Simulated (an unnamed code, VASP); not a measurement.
**In2SiS5 in VASP and in the unnamed code**

```xyz
16
Lattice="2.5369 -6.3051 0.0000 2.5369 6.3051 0.0000 0.0000 0.0000 11.7397" Properties=species:S:1:pos:R:3 pbc="T T T"
In    2.5369    4.4956    4.9948
In    2.5369    4.4956    0.8751
In    2.5369   -4.4956   10.8646
In    2.5369   -4.4956    6.7450
Si    2.5369   -3.8890    2.9349
Si    2.5369    3.8890    8.8048
S     2.5369   -5.5183    4.4614
S     2.5369   -5.5183    1.4085
S     2.5369   -2.3607    4.6751
S     2.5369   -2.3607    1.1947
S     2.5369    5.5183   10.3312
S     2.5369    5.5183    7.2783
S     2.5369    2.3607   10.5450
S     2.5369    2.3607    7.0646
S     2.5369    2.8884    2.9349
S     2.5369   -2.8884    8.8048
```

Alike in both runs: task single point; functional PBE; k mesh 4 × 4 × 2; occupations gaussian, width 0.1 eV; no spin polarisation.

|  | VASP | unnamed code |
| --- | --- | --- |
| version | VASP 6.6.1 | unnamed code |
| potentials or method | VASP PAW PBE potentials, release 64 (In_d, Si, S) | scalar-relativistic, plane waves, PAW |
| plane-wave cutoff (eV) | 500 | 420 |
| valence electrons in the cell | 120 | 120 |

```csv
,VASP,unnamed code,unnamed code less VASP
gap on the k mesh at the Fermi level (eV),0.45,0.45,-0.006
least direct gap on the mesh (eV),0.54,0.53,-0.009
pressure (GPa),-0.1,0.0,+0.08
"traceless stress, the component that is largest in VASP (GPa)",-0.84,-0.80,+0.032
rms of the force components (eV/Å),0.063,0.065,+0.0019
```

Atom by atom the forces differ by 0.006 eV/Å (rms over components). The functional is the same, so the differences come from potentials, cutoffs and numerics.

Time and hardware:

- unnamed code: 24 s of wall time on 1 thread of an Arm Neoverse V1, started by `dft run input.yaml --threads 1 --pin off --max-ram 2560MiB --backend cpu --events-out ev --progress --plain --runs-dir out`.

Each run was timed once on a host shared with other jobs, which can slow it. A run may also have computed things that aren't shown. The unnamed code was a development build. These times show the scale of the cost.
